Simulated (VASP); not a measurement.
Wanted: the native input for a VASP 6.6.1 run.

```yaml
Task: relaxation of the atoms
Functional: PBE
Potentials_or_basis: VASP PAW PBE potentials, release 64 (Si, C, P)
Cutoff: 520 eV
k_mesh: 1 × 1 × 1
Occupations: gaussian, width 0.05 eV
Spin: collinear spin
Dipole_correction: no
Further_INCAR_settings: LREAL = Auto; ALGO = Normal; EDIFF = 1e-07; IBRION = 2; EDIFFG = -0.03; NSW = 80
```

The structure of Si32PC30 (a cell with a defect) lies in POSCAR:

```
Si32PC30
1.0
    8.7079860000      0.0000000000      0.0000000000
    0.0000000000      8.7079860000      0.0000000000
    0.0000000000      0.0000000000      8.7079860000
Si C P
32 30 1
Direct
    0.6313022000      0.1204137000      0.1287847000
    0.8776942000      0.3668216000      0.1254222000
    0.8775345000      0.1273346000      0.3765707000
    0.1250405000      0.1305314000      0.1252515000
    0.3756144000      0.3763831000      0.1268137000
    0.6211261000      0.6244876000      0.1287884000
    0.8715458000      0.8783507000      0.1286347000
    0.3806780000      0.1244791000      0.3752539000
    0.6194028000      0.3686650000      0.3715586000
    0.8698829000      0.6264920000      0.3694928000
    0.6224681000      0.1282277000      0.6207901000
    0.8706173000      0.3766420000      0.6240024000
    0.8759794000      0.1209521000      0.8788111000
    0.1256012000      0.6192673000      0.1211368000
    0.3740832000      0.8747405000      0.1225036000
    0.1197908000      0.3700978000      0.3700955000
    0.3729275000      0.6201994000      0.3825162000
    0.6218496000      0.8772438000      0.3728354000
    0.1236514000      0.1203644000      0.6253088000
    0.3749389000      0.3775158000      0.6239218000
    0.6244263000      0.6239706000      0.6257238000
    0.8760103000      0.8773267000      0.6252427000
    0.3744823000      0.1201477000      0.8735452000
    0.6234793000      0.3753228000      0.8747701000
    0.8768246000      0.6255051000      0.8738270000
    0.1254436000      0.8784536000      0.3680413000
    0.1278031000      0.6213814000      0.6232898000
    0.3690412000      0.8737628000      0.6229197000
    0.1311232000      0.3695564000      0.8759044000
    0.3700824000      0.6204565000      0.8762001000
    0.6293452000      0.8737632000      0.8762602000
    0.1289687000      0.8705099000      0.8746573000
    0.5037214000      0.0033614000     -0.0006604000
    0.7497401000      0.2487915000      0.0060112000
    0.7518964000      0.0023082000      0.2449520000
   -0.0022571000     -0.0001698000      0.0003486000
    0.2529683000      0.2469417000     -0.0016662000
    0.5023908000      0.4966804000     -0.0050898000
    0.7549524000      0.7434936000     -0.0079607000
    0.2504755000     -0.0016053000      0.2514423000
    0.7518767000      0.5044466000      0.2534582000
    0.5011655000     -0.0041978000      0.4990075000
    0.7479092000      0.2502498000      0.4984911000
    0.7455089000     -0.0008750000      0.7550432000
   -0.0000869000      0.4958358000     -0.0024838000
    0.2506039000      0.7494788000      0.0033900000
   -0.0055732000      0.2463879000      0.2451042000
    0.4967475000      0.7455649000      0.2496671000
    0.0001032000     -0.0006312000      0.4957552000
    0.2462011000      0.2467624000      0.5077833000
    0.4975163000      0.4955423000      0.5002331000
    0.7501841000      0.7506076000      0.5023022000
    0.2535995000      0.0020139000      0.7519508000
    0.4992255000      0.2516136000      0.7490228000
    0.7502813000      0.4980744000      0.7474441000
   -0.0004400000      0.7559506000      0.2503044000
    0.0030228000      0.5036160000      0.4979644000
    0.2490381000      0.7448419000      0.4963886000
    0.0022645000      0.2505772000      0.7477831000
    0.2493021000      0.4968151000      0.7505732000
    0.5005201000      0.7522297000      0.7512200000
    0.0024660000      0.7442891000      0.7518954000
    0.4967872000      0.2506656000      0.2481141000
```

The input as run:

INCAR

```
PREC = Accurate ; ENCUT = 520
EDIFF = 1E-7 ; ISMEAR = 0
SIGMA = 0.05 ; LREAL = Auto
LASPH = T ; NELM = 150
ALGO = Normal ; ISIF = 2
LWAVE = F ; LCHARG = F
ISPIN = 2 ; MAGMOM = 0 0 0 0 0 0 0 0 0 0 0 0 0 0 0 0 0 0 0 0 0 0 0 0 0 0 0 0 0 0 0 0 0 0 0 0 0 0 0 0 0 0 0 0 0 0 0 0 0 0 0 0 0 0 0 0 0 0 0 0 0 0 1
LORBIT = 11 ; GGA = PE
IBRION = 2 ; NSW = 80
EDIFFG = -0.03 ; LUSENCCL = F
```

KPOINTS

```
regular mesh
0
Gamma
  1 1 1
```

Potentials or basis: VASP PAW PBE potentials, release 64 (Si, C, P).

Command:

```sh
$ cat potpaw_PBE.64/Si/POTCAR potpaw_PBE.64/C/POTCAR potpaw_PBE.64/P/POTCAR > POTCAR
$ mpirun -np 1 vasp_gam > vasp.out
```

Results of the run:

* Energy gained by relaxing: 129.4 meV/atom
* Ionic steps: 36
* Pressure after relaxing: 6.9 GPa
* Largest force after relaxing: 0.030 eV/Å
* Net moment: 1.00 μB per cell
* Site moments: Si +0.01, +0.00, +0.02 (each value once); C -0.00, +0.01, +0.00 (each value once); P +0.00 μB
* Valence electrons inside the program's atomic spheres: Si 1.71, 1.67, 1.66, 1.65, 1.72, 1.68, 1.63 (each value once); C 2.58, 2.54, 2.57, 2.56, 2.55, 2.53, 2.59 (each value once); P 2.73

Caveat: the k points lie up to 0.72 Å⁻¹ apart.

It took 60 min on 1 × NVIDIA H100 80GB with 1 thread of AMD EPYC 7R13 Processor (Zen 3), with other jobs on the host, peak memory 1.6 GiB.
